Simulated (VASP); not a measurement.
# CdS (Fm-3m) in VASP: a series of runs

CdS is run at these levels: PBEsol+D4, PBE+D3(BJ), PBE+D4, RPBE+D4; tasks: single point.

Program: VASP 6.6.1. These are calculated values, not measurements. Logs are shortened: lines on timing, memory, paths and dates and some standing lists are left out, and cuts for length are marked.

## 1. The cell of the first run

It takes space group Fm-3m (No. 225, cubic). The conventional cell has a = 5.359 Å, b = 5.359 Å, c = 5.359 Å, α = 90.00°, β = 90.00°, γ = 90.00°. Within 3.5 Å of Cd (site symmetry m-3m) lie 6 S at 2.68 Å. S (site symmetry m-3m) has 6 Cd at 2.68 Å within 3.5 Å.

## 2. Single point, PBEsol+D4

Input file INCAR:

```
  PREC = Accurate
  ENCUT = 520
  EDIFF = 1E-6
  ISMEAR = -1
  SIGMA = 0.05
  LREAL = F
  LASPH = T
  NELM = 60
  ALGO = Normal
  ISIF = 2
  LWAVE = F
  LCHARG = F
  GGA = PS
  IVDW = 13
  NBANDS = 16
```

Input file KPOINTS:

```
regular mesh
0
Gamma
  8 8 8
```

Input file POSCAR:

```
CdS
1.0
    0.0000000000      2.6796205965      2.6796205965
    2.6796205965      0.0000000000      2.6796205965
    2.6796205965      2.6796205965      0.0000000000
Cd S
1 1
Direct
    0.0000000000      0.0000000000      0.0000000000
    0.5000000000      0.5000000000      0.5000000000
```

Potentials or basis: VASP PAW PBE potentials, release 64 (Cd, S).

Started as:

```console
> cat potpaw_PBE.64/Cd/POTCAR potpaw_PBE.64/S/POTCAR > POTCAR
> mpirun -np 1 vasp_std > vasp.out
```

OUTCAR:

```text
PREC = Accurate
   ENCUT = 520
   EDIFF = 1E-6
   ISMEAR = -1
   LREAL = F
   LASPH = T
   NELM = 60
   ISIF = 2
   GGA = PS
   IVDW = 13

 ion  position               nearest neighbor table
   1  0.000  0.000  0.000-   2 2.68   2 2.68   2 2.68   2 2.68   2 2.68   2 2.68
   2  0.500  0.500  0.500-   1 2.68   1 2.68   1 2.68   1 2.68   1 2.68   1 2.68

  LATTYP: Found a face centered cubic cell.
 ALAT       =     5.3592411930

  Lattice vectors:

 A1 = (   0.0000000000,   2.6796205965,   2.6796205965)
 A2 = (   2.6796205965,   0.0000000000,   2.6796205965)
 A3 = (   2.6796205965,   2.6796205965,   0.0000000000)

Analysis of symmetry for initial positions (statically):
=====================================================================
 Subroutine PRICEL returns:
 Original cell was already a primitive cell.

 Routine SETGRP: Setting up the symmetry group for a
 face centered cubic supercell.

 Subroutine GETGRP returns: Found 48 space group operations
[... 9 lines left out ...]

 Routine SETGRP: Setting up the symmetry group for a
 face centered cubic supercell.

 Subroutine GETGRP returns: Found 48 space group operations
[... 11 lines left out ...]
                                     Primitive cell

  volume of cell :      38.4813

  direct lattice vectors                    reciprocal lattice vectors
     0.000000000  2.679620596  2.679620596    -0.186593580  0.186593580  0.186593580
     2.679620596  0.000000000  2.679620596     0.186593580 -0.186593580  0.186593580
     2.679620596  2.679620596  0.000000000     0.186593580  0.186593580 -0.186593580

  length of vectors
     3.789555790  3.789555790  3.789555790     0.323189561  0.323189561  0.323189561

  position of ions in fractional coordinates (direct lattice)
     0.000000000  0.000000000  0.000000000
     0.500000000  0.500000000  0.500000000

  ion indices of the primitive-cell ions
   primitive index   ion index
                 1           1
                 2           2

----------------------------------------------------------------------------------------

 KPOINTS: regular mesh

Automatic generation of k-mesh.
 Grid dimensions read from file:
 generate k-points for:    8    8    8

 Generating k-lattice:

  Cartesian coordinates                     Fractional coordinates (reciprocal lattice)
    -0.023324197  0.023324197  0.023324197     0.125000000  0.000000000  0.000000000
     0.023324197 -0.023324197  0.023324197     0.000000000  0.125000000  0.000000000
     0.023324197  0.023324197 -0.023324197     0.000000000  0.000000000  0.125000000

  Length of vectors
     0.040398695  0.040398695  0.040398695

  Shift w.r.t. Gamma in fractional coordinates (k-lattice)
     0.000000000  0.000000000  0.000000000

 Subroutine IBZKPT returns following result:
 ===========================================

 Found     29 irreducible k-points:

 Following reciprocal coordinates:
            Coordinates               Weight
  0.000000  0.000000  0.000000      1.000000
  0.125000  0.000000  0.000000      8.000000
  0.250000  0.000000  0.000000      8.000000
  0.375000  0.000000  0.000000      8.000000
  0.500000  0.000000  0.000000      4.000000
  0.125000  0.125000  0.000000      6.000000
[... 16 lines left out ...]
  0.500000  0.250000  0.125000     48.000000
 -0.375000  0.250000  0.125000     24.000000
 [... further k-points ...]
   k-points           NKPTS =     29   k-points in BZ     NKDIM =     29   number of bands    NBANDS=     16
   number of dos      NEDOS =    301   number of ions     NIONS =      2
   total plane-waves  NPLWV =  21952
   dimension x,y,z NGX =    28 NGY =   28 NGZ =   28
   dimension x,y,z NGXF=    56 NGYF=   56 NGZF=   56
   ions per type =               1   1
   NGX,Y,Z   is equivalent  to a cutoff of  12.28, 12.28, 12.28 a.u.
   NGXF,Y,Z  is equivalent  to a cutoff of  24.57, 24.57, 24.57 a.u.
 SYSTEM =  unknown system
   PREC   = accura    normal or accurate (medium, high low for compatibility)
   ISTART =      0    job   : 0-new  1-cont  2-samecut
   ICHARG =      2    charge: 1-file 2-atom 10-const
   ISPIN  =      1    spin polarized calculation?
   LNONCOLLINEAR =      F non collinear calculations
   LSORBIT =      F    spin-orbit coupling
   LASPH  =      T    aspherical Exc in radial PAW
   ENCUT  =  520.0 eV  38.22 Ry    6.18 a.u.   7.05  7.05  7.05*2*pi/ulx,y,z
   NELM   =     60;   NELMIN=  2; NELMDL= -5     # of ELM steps
   EDIFF  = 0.1E-05   stopping-criterion for ELM
   LREAL  =      F    real-space projection
   EDIFFG = 0.1E-04   stopping-criterion for IOM
   NSW    =      0    number of steps for IOM
   IBRION =     -1    ionic relax: 0-MD 1-quasi-New 2-CG
   NFREE  =      0    steps in history (QN), initial steepest desc. (CG)
   ISIF   =      2    stress and relaxation
   ISYM   =      2    0-nonsym 1-usesym 2-fastsym
   POTIM  = 0.5000    time-step for ionic-motion
   TEBEG  =    0.0;   TEEND  =   0.0 temperature during run
[... 99 lines left out ...]
      6      -4.0492      2.00000
[... 8 lines left out ...]
     15      16.5060      0.00000
     16      16.5060      0.00000

 k-point     6 :       0.1250    0.1250    0.0000
  band No.  band energies     occupation
      1      -9.6456      2.00000
      2      -4.4303      2.00000
      3      -4.3315      2.00000
      4      -4.2859      2.00000
      5      -4.2683      2.00000
      6      -4.2683      2.00000
[... 8 lines left out ...]
     15      16.0306      0.00000
     16      16.3208      0.00000

 k-point     7 :       0.2500    0.1250    0.0000
  band No.  band energies     occupation
      1      -9.3420      2.00000
      2      -4.5377      2.00000
      3      -4.3695      2.00000
      4      -4.3645      2.00000
      5      -4.2131      2.00000
      6      -4.1706      2.00000
[... 8 lines left out ...]
     15      15.5359      0.00000
     16      16.0390      0.00000

 k-point     8 :       0.3750    0.1250    0.0000
  band No.  band energies     occupation
      1      -8.8958      2.00000
      2      -4.6084      2.00000
      3      -4.5017      2.00000
      4      -4.4481      2.00000
      5      -4.1269      2.00000
      6      -4.0763      2.00000
[... 8 lines left out ...]
     15      16.1944      0.00000
     16      16.3114      0.00000

 k-point     9 :       0.5000    0.1250    0.0000
  band No.  band energies     occupation
      1      -8.5636      2.00000
      2      -4.6151      2.00000
      3      -4.6013      2.00000
      4      -4.5571      2.00000
      5      -4.0500      2.00000
      6      -4.0414      2.00000
[... 8 lines left out ...]
     15      16.6707      0.00000
     16      17.3185      0.00000
[... 172 lines left out ...]
 k-point    19 :       0.5000    0.3750    0.0000
  band No.  band energies     occupation
      1      -8.7634      2.00000
      2      -4.4776      2.00000
      3      -4.2516      2.00000
      4      -4.0556      2.00000
      5      -3.9903      2.00000
      6      -3.4922      2.00000
[... 8 lines left out ...]
     15      17.7994      0.00000
     16      18.7264      0.00000

 k-point    20 :      -0.3750    0.3750    0.0000
  band No.  band energies     occupation
      1      -8.6423      2.00000
      2      -4.4599      2.00000
      3      -4.3991      2.00000
      4      -4.1606      2.00000
      5      -4.0102      2.00000
      6      -3.5082      2.00000
[... 8 lines left out ...]
     15      16.3626      0.00000
     16      19.4977      0.00000

 k-point    21 :       0.5000    0.5000    0.0000
  band No.  band energies     occupation
      1      -8.7980      2.00000
      2      -4.5025      2.00000
      3      -4.1718      2.00000
      4      -3.9686      2.00000
      5      -3.9686      2.00000
      6      -3.1560      2.00000
[... 8 lines left out ...]
     15      18.2342      0.00000
     16      18.2343      0.00000

 k-point    22 :       0.3750    0.2500    0.1250
  band No.  band energies     occupation
      1      -9.0446      2.00000
      2      -4.5632      2.00000
      3      -4.4265      2.00000
      4      -4.3883      2.00000
      5      -4.1597      2.00000
      6      -4.0726      2.00000
[... 8 lines left out ...]
     15      16.7398      0.00000
     16      17.6643      0.00000

 k-point    23 :       0.5000    0.2500    0.1250
  band No.  band energies     occupation
      1      -8.7150      2.00000
      2      -4.5431      2.00000
      3      -4.5080      2.00000
      4      -4.3912      2.00000
      5      -4.0827      2.00000
      6      -3.9743      2.00000
[... 8 lines left out ...]
     15      17.2767      0.00000
     16      17.8261      0.00000

 k-point    24 :      -0.3750    0.2500    0.1250
  band No.  band energies     occupation
      1      -8.5671      2.00000
      2      -4.5981      2.00000
      3      -4.4598      2.00000
      4      -4.3876      2.00000
      5      -4.0366      2.00000
      6      -3.9309      2.00000
[... 8 lines left out ...]
     15      16.0252      0.00000
     16      18.1684      0.00000

 [... further k-points ...]

------------------------ aborting loop because EDIFF is reached ----------------------------------------

  DFT-D4 for vdW energy calculation

  Edisp (eV):   -0.46569

  FORCE on cell =-STRESS in cart. coord.  units (eV):
  Direction    XX          YY          ZZ          XY          YZ          ZX
  --------------------------------------------------------------------------------------
  -------------------------------------------------------------------------------------
  Total       0.14916     0.14916     0.14916     0.00000     0.00000    -0.00000
  in kB       6.21011     6.21011     6.21011     0.00000     0.00000    -0.00000
  external pressure =        6.21 kB  Pullay stress =        0.00 kB

 VOLUME and BASIS-vectors are now :
 -----------------------------------------------------------------------------
  energy-cutoff  :      520.00
  volume of cell :       38.48
      direct lattice vectors                 reciprocal lattice vectors
     0.000000000  2.679620596  2.679620596    -0.186593580  0.186593580  0.186593580
     2.679620596  0.000000000  2.679620596     0.186593580 -0.186593580  0.186593580
     2.679620596  2.679620596  0.000000000     0.186593580  0.186593580 -0.186593580

 POSITION                                       TOTAL-FORCE (eV/Angst)
 -----------------------------------------------------------------------------------
      0.00000      0.00000      0.00000         0.000000     -0.000000      0.000000
      2.67962      2.67962      2.67962        -0.000000      0.000000     -0.000000
 -----------------------------------------------------------------------------------
    total drift:                                0.000000      0.000000      0.000000

  FREE ENERGIE OF THE ION-ELECTRON SYSTEM (eV)
  ---------------------------------------------------
  free  energy   TOTEN  =        -7.1046470170 eV

  energy  without entropy=       -7.1027477743  energy(sigma->0) =       -7.10369740
```

It took 9.8 s on 1 thread of AMD EPYC 9R45 (Zen 5), shared host; peak memory 0.13 GiB.

What came out:

```
Free energy                : -7.1046 eV
Pressure                   : 0.6 GPa
Dispersion energy per atom : -0.233 eV
```

Levels at points of the mesh, in eV from the Fermi level:
```tsv
k point	band 5	band 6	band 7	band 8	band 9	band 10	band 11	band 12	band 13	band 14
(0.00, 0.00, 0.00)	-7.88	-7.88	-1.03	-1.03	-1.03	0.94	9.03	9.03	9.03	10.91
(0.50, 0.00, 0.00)	-7.63	-7.63	-5.34	-0.13	-0.13	3.16	5.61	5.61	7.15	12.21
(0.50, 0.50, 0.00)	-7.55	-6.74	-4.89	-2.58	-2.58	-0.02	5.68	10.01	11.49	11.49
```

Caveat: the PAW data sets were made with another functional, which shifts forces and pressure a little; pairwise dispersion overbinds metals, which lowers pressure and volume.

## 3. Single point, PBE+D3(BJ)

This run uses another cell than the first one, of 19.92 Å³/atom, 1.035 times its volume.

Input file INCAR:

```
SYSTEM = CdS
ALGO     = Normal         ! electronic algorithm
EDIFF    = 1E-6           ! SCF threshold, eV
ENCUT    = 520            ! plane-wave cutoff, eV
GGA      = PE             ! functional
ISIF     = 2              ! what is computed and relaxed
ISMEAR   = -1             ! smearing method
IVDW     = 12             ! dispersion correction
LASPH    = .True.         ! aspherical terms in the spheres
LCHARG   = .False.        ! write CHGCAR
LREAL    = .False.        ! projectors in reciprocal space
LWAVE    = .False.        ! write WAVECAR
NBANDS   = 16             ! bands
NELM     = 100            ! most SCF steps
PREC     = Accurate       ! precision mode
SIGMA    = 0.05           ! smearing width, eV
```

Input file KPOINTS:

```
k-points
0
Gamma
  8 8 8
  0 0 0
```

Input file POSCAR:

```
CdS
1.0
    0.0000000000      2.7108244942      2.7108244942
    2.7108244942      0.0000000000      2.7108244942
    2.7108244942      2.7108244942      0.0000000000
Cd S
1 1
Direct
    0.0000000000      0.0000000000      0.0000000000
    0.5000000000      0.5000000000      0.5000000000
```

Potentials or basis: VASP PAW PBE potentials, release 64 (Cd, S).

Started as:

```console
> cat potpaw_PBE.64/Cd/POTCAR potpaw_PBE.64/S/POTCAR > POTCAR
> mpirun -np 1 vasp_std > vasp.out
```

It took 11 s on 1 thread of AMD EPYC 9R45 (Zen 5), shared host; peak memory 0.15 GiB.

The run converged. Its results:

```yaml
Free_energy: -6.6390 eV
Pressure: 0.5 GPa
Band_gap_on_the_k_mesh: 0.25 eV, indirect (least direct gap 1.84 eV)
Dispersion_energy_per_atom: -0.391 eV
```

Levels at points of the mesh, in eV from the valence-band top:
```tsv
k point	band 5	band 6	band 7	band 8	band 9	band 10	band 11	band 12	band 13	band 14
(0.00, 0.00, 0.00)	-7.67	-7.67	-0.80	-0.80	-0.80	1.04	9.24	9.24	9.24	11.33
(0.50, 0.00, 0.00)	-7.45	-7.45	-4.97	0.00	0.00	3.50	5.90	5.90	7.06	12.41
(0.50, 0.50, 0.00)	-7.38	-6.64	-4.42	-2.25	-2.25	0.25	6.00	10.05	11.49	11.49
```

A k mesh can miss the band edges.

## 4. Single point, PBE+D4

This run uses another cell than the first one, of 19.95 Å³/atom, 1.037 times its volume.

Input file INCAR:

```
SYSTEM = CdS
ALGO = Normal
EDIFF = 1E-7
ENCUT = 520
GGA = PE
ISIF = 2
ISMEAR = -1
IVDW = 13
LASPH = .TRUE.
LCHARG = .FALSE.
LREAL = .FALSE.
LWAVE = .FALSE.
NBANDS = 16
NELM = 60
PREC = Accurate
SIGMA = 0.05
```

Input file KPOINTS:

```
k-points
0
G
  8 8 8
  0 0 0
```

Input file POSCAR:

```
CdS
1.0
    0.0000000000      2.7123218918      2.7123218918
    2.7123218918      0.0000000000      2.7123218918
    2.7123218918      2.7123218918      0.0000000000
Cd S
1 1
Direct
    0.0000000000      0.0000000000      0.0000000000
    0.5000000000      0.5000000000      0.5000000000
```

Started as:

```console
> cat potpaw_PBE.64/Cd/POTCAR potpaw_PBE.64/S/POTCAR > POTCAR
> mpirun -np 1 vasp_std > vasp.out
```

Wall time 12 s (1 thread of AMD EPYC 9R45 (Zen 5), shared host); peak memory 0.14 GiB.

Results (log left out):

- Free energy: -6.6466 eV
- Pressure: 0.5 GPa
- Band gap on the k mesh: 0.25 eV, indirect (least direct gap 1.83 eV)
- Dispersion energy per atom: -0.394 eV

Levels at points of the mesh, in eV from the valence-band top:
| k point | band 7 | band 8 | band 9 | band 10 | band 11 | band 12 |
| --- | --- | --- | --- | --- | --- | --- |
| (0.00, 0.00, 0.00) | -0.79 | -0.79 | -0.79 | 1.03 | 9.24 | 9.24 |
| (0.50, 0.00, 0.00) | -4.96 | 0.00 | 0.00 | 3.50 | 5.90 | 5.90 |
| (0.50, 0.50, 0.00) | -4.41 | -2.24 | -2.24 | 0.25 | 6.01 | 10.04 |

## 5. Single point, RPBE+D4

This run uses another cell than the first one, of 19.76 Å³/atom, 1.027 times its volume.

Input file INCAR:

```
  PREC = Accurate
  ENCUT = 520
  EDIFF = 1E-7
  ISMEAR = -1
  SIGMA = 0.05
  LREAL = F
  LASPH = T
  NELM = 100
  ALGO = Normal
  ISIF = 2
  LWAVE = F
  LCHARG = F
  GGA = RP
  IVDW = 13
  NBANDS = 16
```

Input file KPOINTS:

```
regular mesh
0
Gamma
  8 8 8
```

Input file POSCAR:

```
CdS
1.0
    0.0000000000      2.7033065531      2.7033065531
    2.7033065531      0.0000000000      2.7033065531
    2.7033065531      2.7033065531      0.0000000000
Cd S
1 1
Direct
    0.0000000000      0.0000000000      0.0000000000
    0.5000000000      0.5000000000      0.5000000000
```

Started as:

```console
> cat potpaw_PBE.64/Cd/POTCAR potpaw_PBE.64/S/POTCAR > POTCAR
> mpirun -np 1 vasp_std > vasp.out
```

It took 11 s on 1 thread of AMD EPYC 9R45 (Zen 5), shared host; peak memory 0.13 GiB.

Results (log left out):

- Free energy: -6.7177 eV
- Pressure: 0.4 GPa
- Band gap on the k mesh: 0.37 eV, indirect (least direct gap 2.03 eV)
- Dispersion energy per atom: -0.812 eV

Levels at points of the mesh, in eV from the valence-band top:
| k point | band 6 | band 7 | band 8 | band 9 | band 10 | band 11 | band 12 | band 13 |
| --- | --- | --- | --- | --- | --- | --- | --- | --- |
| (0.00, 0.00, 0.00) | -7.69 | -0.81 | -0.81 | -0.81 | 1.22 | 9.26 | 9.26 | 9.26 |
| (0.50, 0.00, 0.00) | -7.46 | -4.97 | 0.00 | 0.00 | 3.60 | 5.97 | 5.97 | 7.23 |
| (0.50, 0.50, 0.00) | -6.63 | -4.44 | -2.26 | -2.26 | 0.37 | 6.05 | 10.23 | 11.68 |

Caveat: the PAW data sets were made with another functional, which shifts forces and pressure a little. A k mesh can miss the band edges.

## 6. Summary

| level | cell | gap on the mesh (eV) | pressure (GPa) |
| --- | --- | --- | --- |
| PBEsol+D4 | a = 3.790 Å, angles 60.0°, 2 atoms | - | 0.6 |
| PBE+D3(BJ) | a = 3.834 Å, angles 60.0°, 2 atoms | 0.25 | 0.5 |
| PBE+D4 | a = 3.836 Å, angles 60.0°, 2 atoms | 0.25 | 0.5 |
| RPBE+D4 | a = 3.823 Å, angles 60.0°, 2 atoms | 0.37 | 0.4 |

Alike in all rows: task single point; potentials or basis VASP PAW PBE potentials, release 64 (Cd, S); no spin polarisation; k mesh 8 × 8 × 8; cutoff (eV) 520; smearing fermi-dirac 0.05 eV.

Caveats: the PAW data sets were made with another functional, which shifts forces and pressure a little (some runs); pairwise dispersion overbinds metals, which lowers pressure and volume (some runs).

Total energies depend on the potentials used, so only differences within one code and one set of settings carry meaning.
